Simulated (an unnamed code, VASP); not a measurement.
TiO2: VASP beside the unnamed code

```
CELL_PARAMETERS angstrom
-1.89832 1.89832 4.83070
1.89832 -1.89832 4.83070
1.89832 1.89832 -4.83070
ATOMIC_POSITIONS crystal
Ti 0.00000 0.00000 0.00000
Ti 0.75000 0.25000 0.50000
O 0.23575 0.20611 0.02963
O 0.98575 0.45611 0.52963
O 0.57352 0.04389 0.52963
O 0.82352 0.79389 0.02963
```

Change from the starting cell: all O atoms moved +0.113 Å, as atom 3 along Cartesian [0 1 0].

Alike in both runs: task single point; functional r2SCAN; k mesh 8 × 8 × 8; occupations gaussian, width 0.05 eV; no spin polarisation; Hubbard terms Ti d U = 4.0 eV.

|  | VASP | unnamed code |
| --- | --- | --- |
| version | VASP 6.6.1 | unnamed code |
| potentials or method | VASP PAW PBE potentials, release 64 (Ti_sv, O) | scalar-relativistic, plane waves, PAW |
| plane-wave cutoff (eV) | 520 | 500 |
| valence electrons in the cell | 48 | 48 |

```tsv
	VASP	unnamed code	unnamed code less VASP
gap on the k mesh at the Fermi level (eV)	3.42	3.34	-0.081
least direct gap on the mesh (eV)	3.65	3.56	-0.094
pressure (GPa)	6.6	1.5	-5.13
traceless stress, the component that is largest in VASP (GPa)	3.70	2.81	-0.891
rms of the force components (eV/Å)	0.620	0.403	-0.2173
```

VASP's potentials were made for PBE, not for r2SCAN. The programs project onto different local orbitals, so the same U acts differently, and such runs can settle in different states. Atom by atom the forces differ by 0.231 eV/Å (rms over components).

How long it took:

- unnamed code: 45 s of wall time on 1 thread of an Intel Xeon Platinum 8488C (Sapphire Rapids), started by `dft run input.yaml --threads 1 --pin off --max-ram 2560MiB --backend cpu --events-out ev --progress --plain --runs-dir out`.

Each time is that of a single run on a host shared with other jobs, which can slow it. A run may also have computed things that aren't shown. The unnamed code was a development build.
